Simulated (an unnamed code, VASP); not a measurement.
# Two plane-wave programs on La

```
CELL_PARAMETERS angstrom
5.98579 0.00000 0.00000
-2.99289 5.18384 0.00000
0.00000 0.00000 3.59959
ATOMIC_POSITIONS crystal
La 0.00000 0.00000 0.00000
La 0.33333 0.66667 0.50000
La 0.66667 0.33333 0.50000
```

Alike in both runs: functional r2SCAN; k mesh 6 × 6 × 9; occupations fermi-dirac, width 0.05 eV; collinear spin.

The unnamed code relaxed the structure, and its values are those at the end. VASP's run is a single point on that final structure, the one shown.

|  | VASP | unnamed code |
| --- | --- | --- |
| version | VASP 6.6.1 | unnamed code |
| potentials or method | VASP PAW PBE potentials, release 64 (La) | plane waves (500 eV) with PAW, scalar-relativistic |
| plane-wave cutoff (eV) | 520 | 500 |
| valence electrons in the cell | 33 | 33 |

```csv
,VASP,unnamed code,unnamed code less VASP
pressure (GPa),0.0,0.0,-0.03
net moment per atom (μB),0.00,0.00,0.000
```

VASP's potentials were made for PBE, not for r2SCAN. The unnamed code's warnings: seeded moment not kept.

Neither program's run includes spin-orbit coupling.

Cost of the runs:

- unnamed code: 40 s of wall time on 2 threads of an Intel Xeon 6975P-C (Granite Rapids), started by `dft run input.yaml --threads 2 --pin off --max-ram 6144MiB --backend cpu --events-out ev --progress --plain --runs-dir out`.

Each run was timed once on a shared host, so it is rough. The unnamed code's time covers its whole relaxation, of 4 steps. The unnamed code was a development build.
